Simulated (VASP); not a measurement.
# Ru (I4_1/amd) in VASP: notebook

Runs on Ru. Level: LDA. Tasks: single point.

All numbers are computed with VASP 6.6.1; they aren't measurements. Logs are shortened: lines on timing, memory, paths and dates and some standing lists are left out, and cuts for length are marked.

## Step 1: The cell of the first run

The structure is tetragonal, space group I4_1/amd (No. 141). The conventional cell has a = 3.982 Å, b = 3.982 Å, c = 2.139 Å, α = 90.00°, β = 90.00°, γ = 90.00°. Within 2.7 Å of Ru (site symmetry -4m2) lie 10 Ru at 2.06 to 2.56 Å.

## Step 2: Single point, LDA

The input, INCAR:

```
ALGO = Normal
EDIFF = 1E-6
ENCUT = 520
ISIF = 2
ISMEAR = -1
LASPH = T
LCHARG = T
LELF = T
LREAL = F
LVHAR = T
LWAVE = F
NBANDS = 21
NELM = 80
PREC = Accurate
SIGMA = 0.1
```

The input, KPOINTS:

```
k-points
0
Gamma
  20 20 20
```

The input, POSCAR:

```
Ru
1.0
   -1.9910480502      1.9910480502      1.0694238050
    1.9910480502     -1.9910480502      1.0694238050
    1.9910480502      1.9910480502     -1.0694238050
Ru
2
Direct
   -0.3750000000     -0.1250000000     -0.2500000000
    0.3750000000      0.1250000000      0.2500000000
```

Potentials or basis: VASP PAW LDA potentials, release 64 (Ru_pv).

Run with:

```bash
cat potpaw_LDA.64/Ru_pv/POTCAR > POTCAR
mpirun -np 1 vasp_std > vasp.out
```

OUTCAR:

```text
EDIFF = 1E-6
   ENCUT = 520
   ISIF = 2
   ISMEAR = -1
   LASPH = T
   LREAL = F
   NELM = 80
   PREC = Accurate

 ion  position               nearest neighbor table
   1  0.625  0.875  0.750-   2 2.06   2 2.06   2 2.06   2 2.06   2 2.56   2 2.56   2 2.56   2 2.56
                             2 3.33   2 3.33
   2  0.375  0.125  0.250-   1 2.06   1 2.06   1 2.06   1 2.06   1 2.56   1 2.56   1 2.56   1 2.56
                             1 3.33   1 3.33

  LATTYP: Found a body centered tetragonal cell.
 ALAT       =     3.9820961004
 C/A-ratio  =     0.5371160203

  Lattice vectors:

 A1 = (  -1.9910480502,   1.9910480502,   1.0694238050)
 A2 = (   1.9910480502,  -1.9910480502,   1.0694238050)
 A3 = (   1.9910480502,   1.9910480502,  -1.0694238050)

Analysis of symmetry for initial positions (statically):
=====================================================================
 Subroutine PRICEL returns:
 Original cell was already a primitive cell.

 Routine SETGRP: Setting up the symmetry group for a
 body centered tetragonal supercell.

 Subroutine GETGRP returns: Found 16 space group operations
 (whereof  4 operations were pure point group operations)
 out of a pool of 16 trial point group operations.

The static configuration has the point symmetry C_2h.
 The point group associated with its full space group is D_4h.

Analysis of symmetry for dynamics (positions and initial velocities):
=====================================================================
 Subroutine PRICEL returns:
 Original cell was already a primitive cell.

 Routine SETGRP: Setting up the symmetry group for a
 body centered tetragonal supercell.

 Subroutine GETGRP returns: Found 16 space group operations
 (whereof  4 operations were pure point group operations)
 out of a pool of 16 trial point group operations.

The dynamic configuration has the point symmetry C_2h.
 The point group associated with its full space group is D_4h.

 Subroutine INISYM returns: Found 16 space group operations
 (whereof  4 operations are pure point group operations),
 and found     1 'primitive' translations

----------------------------------------------------------------------------------------

                                     Primitive cell

  volume of cell :      16.9579

  direct lattice vectors                    reciprocal lattice vectors
    -1.991048050  1.991048050  1.069423805     0.000000000  0.251124025  0.467541491
     1.991048050 -1.991048050  1.069423805     0.251124025  0.000000000  0.467541491
     1.991048050  1.991048050 -1.069423805     0.251124025  0.251124025  0.000000000

  length of vectors
     3.012011280  3.012011280  3.012011280     0.530714915  0.530714915  0.355143002

  position of ions in fractional coordinates (direct lattice)
     0.625000000  0.875000000  0.750000000
     0.375000000  0.125000000  0.250000000

  ion indices of the primitive-cell ions
   primitive index   ion index
                 1           1
                 2           2

----------------------------------------------------------------------------------------

 KPOINTS: k-points

Automatic generation of k-mesh.
 Grid dimensions read from file:
 generate k-points for:   20   20   20

 Generating k-lattice:

  Cartesian coordinates                     Fractional coordinates (reciprocal lattice)
     0.000000000  0.012556201  0.023377075     0.050000000 -0.000000000  0.000000000
     0.012556201  0.000000000  0.023377075    -0.000000000  0.050000000  0.000000000
     0.012556201  0.012556201  0.000000000     0.000000000  0.000000000  0.050000000

  Length of vectors
     0.026535746  0.026535746  0.017757150

  Shift w.r.t. Gamma in fractional coordinates (k-lattice)
     0.000000000  0.000000000  0.000000000

 Subroutine IBZKPT returns following result:
 ===========================================

 Found    641 irreducible k-points:

 Following reciprocal coordinates:
            Coordinates               Weight
  0.000000  0.000000  0.000000      1.000000
  0.050000 -0.000000  0.000000      8.000000
  0.100000 -0.000000  0.000000      8.000000
  0.150000 -0.000000  0.000000      8.000000
  0.200000 -0.000000  0.000000      8.000000
  0.250000 -0.000000  0.000000      8.000000
[... 16 lines left out ...]
 -0.400000  0.050000 -0.000000     16.000000
 -0.350000  0.050000 -0.000000     16.000000
 [... further k-points ...]
   k-points           NKPTS =    641   k-points in BZ     NKDIM =    641   number of bands    NBANDS=     21
   number of dos      NEDOS =    301   number of ions     NIONS =      2
   total plane-waves  NPLWV =  13824
   dimension x,y,z NGX =    24 NGY =   24 NGZ =   24
   dimension x,y,z NGXF=    48 NGYF=   48 NGZF=   48
   ions per type =               2
   NGX,Y,Z   is equivalent  to a cutoff of  13.25, 13.25, 13.25 a.u.
   NGXF,Y,Z  is equivalent  to a cutoff of  26.49, 26.49, 26.49 a.u.
 SYSTEM =  unknown system
   PREC   = accura    normal or accurate (medium, high low for compatibility)
   ISTART =      0    job   : 0-new  1-cont  2-samecut
   ICHARG =      2    charge: 1-file 2-atom 10-const
   ISPIN  =      1    spin polarized calculation?
   LNONCOLLINEAR =      F non collinear calculations
   LSORBIT =      F    spin-orbit coupling
   LASPH  =      T    aspherical Exc in radial PAW
   ENCUT  =  520.0 eV  38.22 Ry    6.18 a.u.   5.60  5.60  5.60*2*pi/ulx,y,z
   NELM   =     80;   NELMIN=  2; NELMDL= -5     # of ELM steps
   EDIFF  = 0.1E-05   stopping-criterion for ELM
   LREAL  =      F    real-space projection
   EDIFFG = 0.1E-04   stopping-criterion for IOM
   NSW    =      0    number of steps for IOM
   IBRION =     -1    ionic relax: 0-MD 1-quasi-New 2-CG
   NFREE  =      0    steps in history (QN), initial steepest desc. (CG)
   ISIF   =      2    stress and relaxation
   ISYM   =      2    0-nonsym 1-usesym 2-fastsym
   POTIM  = 0.5000    time-step for ionic-motion
   TEBEG  =    0.0;   TEEND  =   0.0 temperature during run
   PSTRESS=    0.0 pullay stress
   NELECT =      28.0000    total number of electrons
   NUPDOWN=      -1.0000    fix difference up-down
   EMIN   =  10.00;   EMAX   =-10.00  energy-range for DOS
   EFERMI =   0.00;   METHOD = LEGACY
   ISMEAR =    -1;   SIGMA  =   0.10  broadening in eV -4-tet -1-fermi 0-gaus
   EFERMI_NEDOS =   21; number of points for ismear=-14 and -15
   IALGO  =     38    algorithm
   IMIX   =      4    mixing-type and parameters
     AMIX     =   0.40;   BMIX     =  1.00
     AMIX_MAG =   1.60;   BMIX_MAG =  1.00
  volume/ion in A,a.u.               =       8.48        57.22
  Fermi-wavevector in a.u.,A,eV,Ry     =   1.934950  3.656525 50.940638  3.744031
  Thomas-Fermi vector in A             =   2.966120
   LORBIT       =      0    0 simple, 1 ext, 2 COOP (PROOUT), +10 PAW based schemes
   GGA     = CA    functional components
   LHFCALC =     F    Hartree Fock is set to
   AEXX    =    0.0000 exact exchange contribution
   IVDW    =     0    specifies the selected vdW correction
   LEPSILON=     F    determine dielectric tensor
   LRPA    =     F    only Hartree local field effects (RPA)
 non-spin polarized calculation
  energy-cutoff  :      520.00
  volume of cell :       16.96
 maximum number of plane-waves:       476
   NGX = 11   NGY = 11   NGZ = 11

 number of electron      27.9999993 magnetization

 Free energy of the ion-electron system (eV)
  ---------------------------------------------------
  ext. energy  EPLUGINS =         0.00000000
  ---------------------------------------------------
  free energy    TOTEN  =        -7.06988417 eV

  energy without entropy =       -7.01481824  energy(sigma->0) =       -7.04235121

 E-fermi :  23.8253     XC(G=0): -17.3346

 val. band max:       23.8231367397   @ k =  -0.3000   0.3500   0.0500
 cond. band min:      23.8269009912   @ k =  -0.3500  -0.4500   0.2000
 fundamental gap:      0.0037642515
 Fermi energy:        23.8253498385

 k-point     1 :       0.0000    0.0000    0.0000
  band No.  band energies     occupation
      1     -23.0430      2.00000
      2     -23.0430      2.00000
      3     -18.7143      2.00000
      4     -18.6592      2.00000
      5     -18.5589      2.00000
      6     -18.5589      2.00000
[... 13 lines left out ...]
     20      34.3597      0.00000
     21      34.3597      0.00000

 k-point     2 :       0.0500   -0.0000    0.0000
  band No.  band energies     occupation
      1     -23.0326      2.00000
      2     -22.9997      2.00000
      3     -18.8554      2.00000
      4     -18.7842      2.00000
      5     -18.5605      2.00000
      6     -18.5521      2.00000
[... 13 lines left out ...]
     20      34.6053      0.00000
     21      34.8371      0.00000

 k-point     3 :       0.1000   -0.0000    0.0000
  band No.  band energies     occupation
      1     -23.0022      2.00000
      2     -22.8745      2.00000
      3     -19.2138      2.00000
      4     -19.1273      2.00000
      5     -18.6202      2.00000
      6     -18.5326      2.00000
[... 13 lines left out ...]
     20      35.4134      0.00000
     21      36.0226      0.00000

 k-point     4 :       0.1500   -0.0000    0.0000
  band No.  band energies     occupation
      1     -22.9539      2.00000
      2     -22.6824      2.00000
      3     -19.7580      2.00000
      4     -19.6045      2.00000
      5     -18.7412      2.00000
      6     -18.5028      2.00000
[... 13 lines left out ...]
     20      36.7778      0.00000
     21      37.6380      0.00000

 k-point     5 :       0.2000   -0.0000    0.0000
  band No.  band energies     occupation
      1     -22.8914      2.00000
      2     -22.4547      2.00000
      3     -20.4185      2.00000
      4     -20.1427      2.00000
      5     -18.9041      2.00000
      6     -18.4666      2.00000
[... 13 lines left out ...]
     20      38.3701      0.00000
     21      39.3555      0.00000
[... 382 lines left out ...]
     20      35.4946      0.00000
     21      38.4431      0.00000

 k-point    22 :      -0.4500    0.0500   -0.0000
  band No.  band energies     occupation
      1     -23.1247      2.00000
      2     -22.5947      2.00000
      3     -22.4544      2.00000
      4     -20.4744      2.00000
      5     -19.8862      2.00000
      6     -18.3438      2.00000
[... 13 lines left out ...]
     20      35.9877      0.00000
     21      39.5845      0.00000

 k-point    23 :      -0.4000    0.0500   -0.0000
  band No.  band energies     occupation
      1     -22.8005      2.00000
      2     -22.5780      2.00000
      3     -22.1290      2.00000
      4     -20.6486      2.00000
      5     -19.7386      2.00000
      6     -18.3619      2.00000
[... 13 lines left out ...]
     20      36.8425      0.00000
     21      39.7230      0.00000

 k-point    24 :      -0.3500    0.0500   -0.0000
  band No.  band energies     occupation
      1     -22.7827      2.00000
      2     -22.2389      2.00000
      3     -21.7232      2.00000
      4     -20.7526      2.00000
      5     -19.5372      2.00000
      6     -18.3901      2.00000
[... 13 lines left out ...]
     20      37.8221      0.00000
     21      40.2513      0.00000

 [... further k-points ...]
[... 5 lines left out ...]
  --------------------------------------------------------------------------------------
  -------------------------------------------------------------------------------------
  Total       56.0152588     56.0152588     55.4941803      0.0000000      0.0000000      0.0000000
  in kB     5292.2896915   5292.2896915   5243.0584955      0.0000000      0.0000000      0.0000000
  external PRESSURE =    5275.8792928 kB  Pullay stress =       0.0000000 kB

 VOLUME and BASIS-vectors are now :
 -----------------------------------------------------------------------------
  energy-cutoff  :      520.00
  volume of cell :       16.96
      direct lattice vectors                 reciprocal lattice vectors
    -1.991048050  1.991048050  1.069423805     0.000000000  0.251124025  0.467541491
     1.991048050 -1.991048050  1.069423805     0.251124025  0.000000000  0.467541491
     1.991048050  1.991048050 -1.069423805     0.251124025  0.251124025  0.000000000

 POSITION                                       TOTAL-FORCE (eV/Angst)
 -----------------------------------------------------------------------------------
      1.99105      0.99552      0.80207        -0.000000      0.000000      0.000000
     -0.00000      0.99552      0.26736         0.000000     -0.000000     -0.000000
 -----------------------------------------------------------------------------------
    total drift:                               -0.000000      0.000000      0.000000

  FREE ENERGIE OF THE ION-ELECTRON SYSTEM (eV)
  ---------------------------------------------------
  free  energy   TOTEN  =        -7.0698841708 eV

  energy  without entropy=       -7.0148182400  energy(sigma->0) =       -7.04235121
```

It took 1.8 min on 1 thread of AMD EPYC 9R45 (Zen 5), shared host; peak memory 0.25 GiB.

What came out:

- Free energy: -7.0699 eV
- Pressure: 527.6 GPa
- Band gap on the k mesh: zero (bands 14 and 15 overlap by 3.77 eV)

Stress tensor (GPa, compression positive):
```
529.23   0.00   0.00
  0.00 529.23   0.00
  0.00   0.00 524.31
```

Caveat: the cell stands under pressure; an empty level that is flat over the whole mesh can mark a ghost state of the potentials, or a narrow d or f band.

## Step 3: Single point, LDA

The input, INCAR:

```
  ALGO = Normal
  EDIFF = 1E-6
  ENCUT = 520
  ISIF = 2
  ISMEAR = -1
  LASPH = True
  LCHARG = False
  LREAL = False
  LWAVE = False
  NBANDS = 21
  NELM = 100
  PREC = Accurate
  SIGMA = 0.1
```

KPOINTS is that of step 2.

The input, POSCAR:

```
Ru
1.0
   -1.9916267842      1.9916267842      1.0694528736
    1.9916267842     -1.9916267842      1.0694528736
    1.9916267842      1.9916267842     -1.0694528736
Ru
2
Direct
   -0.3750000000     -0.1250000000     -0.2500000000
    0.3750000000      0.1250000000      0.2500000000
```

Potentials or basis: VASP PAW LDA potentials, release 64 (Ru_pv).

Run with:

```bash
cat potpaw_LDA.64/Ru_pv/POTCAR > POTCAR
mpirun -np 1 vasp_std > vasp.out
```

It took 1.8 min on 1 thread of AMD EPYC 9R45 (Zen 5), shared host; peak memory 0.25 GiB.

The run converged. Its results:

| Item | Value |
| --- | --- |
| Free energy | -7.1039 eV |
| Pressure | 526.3 GPa |
| Band gap on the k mesh | zero (bands 14 and 15 overlap by 3.76 eV) |

Stress tensor (GPa, compression positive):
```
527.77   0.00   0.00
  0.00 527.77   0.00
  0.00   0.00 523.34
```

Levels at points of the mesh, in eV from the Fermi level:
```csv
k point,band 11,band 12,band 13,band 14,band 15,band 16,band 17,band 18
"(0.00, 0.00, 0.00)",-8.48,-1.16,-1.16,-0.98,-0.98,4.33,7.15,9.96
"(0.50, 0.00, 0.00)",-5.14,-3.64,-0.93,0.50,2.34,2.98,8.54,9.96
"(0.50, 0.50, 0.00)",-4.93,-4.93,0.06,0.06,1.36,1.36,2.13,2.13
"(0.50, 0.50, 0.50)",-2.39,-2.39,-1.24,-1.24,0.12,0.12,1.59,1.59
```

Caveat: the cell stands under pressure; an empty level that is flat over the whole mesh can mark a ghost state of the potentials, or a narrow d or f band.
